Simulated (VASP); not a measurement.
A run of VASP 6.6.1 is set up as follows.

File INCAR:

```
  PREC = Accurate
  ENCUT = 500
  EDIFF = 1E-7
  ISMEAR = -1
  SIGMA = 0.02
  LREAL = F
  LASPH = T
  NELM = 120
  ALGO = Normal
  ISIF = 3
  LWAVE = F
  LCHARG = F
  GGA = PE
  IBRION = 2
  NSW = 80
  EDIFFG = -0.005
  GGA_COMPAT = F
  NELMIN = 4
```

KPOINTS

```
regular mesh
0
Gamma
  6 4 6
```

POSCAR

```
B4Sb3As
1.0
    3.5536788940      0.0000000000      0.0000000000
    0.0000000000      7.1073577880      0.0000000000
    0.0000000000      0.0000000000      5.0256608882
As B Sb
1 4 3
Direct
    0.0000000000      0.0000000000      0.0000000000
    0.5000000000      0.0000000000      0.7500000000
    0.0000000000      0.7500000000      0.2500000000
    0.5000000000      0.5000000000      0.7500000000
    0.0000000000      0.2500000000      0.2500000000
    0.5000000000      0.7500000000      0.5000000000
    0.0000000000      0.5000000000      0.0000000000
    0.5000000000      0.2500000000      0.5000000000
```

Potentials or basis: VASP PAW PBE potentials, release 64 (As, B, Sb).

The run is started by

```bash
$ cat potpaw_PBE.64/As/POTCAR potpaw_PBE.64/B/POTCAR potpaw_PBE.64/Sb/POTCAR > POTCAR
$ mpirun -np 1 vasp_std > vasp.out
```

Q: Predict the relaxed cell.

A: a = 3.655 Å, b = 7.311 Å, c = 5.164 Å, α = 90.00°, β = 90.00°, γ = 90.00°.

Q: Estimate the space group after relaxing (to 0.1 Å).

A: Pmm2 (No. 25).

Forces in eV/Å, atoms in the order of the input:
```
As   0.000  0.000  0.000
B    0.000  0.000 -0.004
B    0.000  0.003  0.001
B    0.000  0.000 -0.001
B    0.000 -0.003  0.001
Sb   0.000  0.001  0.001
Sb   0.000  0.000  0.002
Sb   0.000 -0.001  0.001
```

The PBE cell relaxation behind this (8 atoms in its input) took 24 min (wall time) on one MPI rank of virtual AMD Turin. The host was shared with other jobs, which can slow a run.
